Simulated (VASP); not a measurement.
Here is a VASP 6.6.1 calculation.

The input INCAR:

```
SYSTEM = Be3Se2S
PREC = Accurate
ENCUT = 600
EDIFF = 1E-6
ISMEAR = 0
SIGMA = 0.15
LREAL = .FALSE.
LASPH = .TRUE.
NELM = 120
ALGO = Normal
ISIF = 2
LWAVE = .FALSE.
LCHARG = .TRUE.
GGA = PE
LELF = .TRUE.
LVHAR = .TRUE.
NBANDS = 21
GGA_COMPAT = .FALSE.
```

File KPOINTS:

```
regular mesh
0
G
  3 3 2
  0 0 0
```

The input POSCAR:

```
Be3Se2S
1.0
    3.4586775490      0.0000000000      0.0000000000
    0.0000000000      3.4586775490      0.0000000000
    0.0000000000      0.0000000000      9.3401097988
Be Se S
3 2 1
Direct
    0.5000000000      0.0000000000      0.9734493637
    0.0000000000      0.5000000000      0.9734493637
    0.5000000000      0.5000000000      0.5651139359
    0.5000000000      0.5000000000      0.8262650252
    0.0000000000      0.0000000000      0.1212163197
    0.0000000000      0.0000000000      0.5405079919
```

Potentials or basis: VASP PAW PBE potentials, release 64 (Be, Se, S).

Run with:

```console
$ cat potpaw_PBE.64/Be/POTCAR potpaw_PBE.64/Se/POTCAR potpaw_PBE.64/S/POTCAR > POTCAR
$ mpirun -np 1 vasp_std > vasp.out
```

Task: What does it give for the band gap on the k mesh?

Result: 1.80 eV (least direct gap 2.38 eV).

Task: What does it give for the pressure?

Result: 0.4 GPa.

Stress tensor (GPa, compression positive):
```
0.18 0.00 0.00
0.00 0.18 0.00
0.00 0.00 0.92
```

Caveat: the k points lie up to 0.61 Å⁻¹ apart; this functional lacks dispersion, which binds layers or chains, so the pressure and a relaxed spacing across them are unreliable. A k mesh can miss the band edges.

Run time: the PBE single point behind this (6 atoms in its input) took 22 s (wall time) on one MPI rank of Intel Xeon 8481C. The host was shared with other jobs.
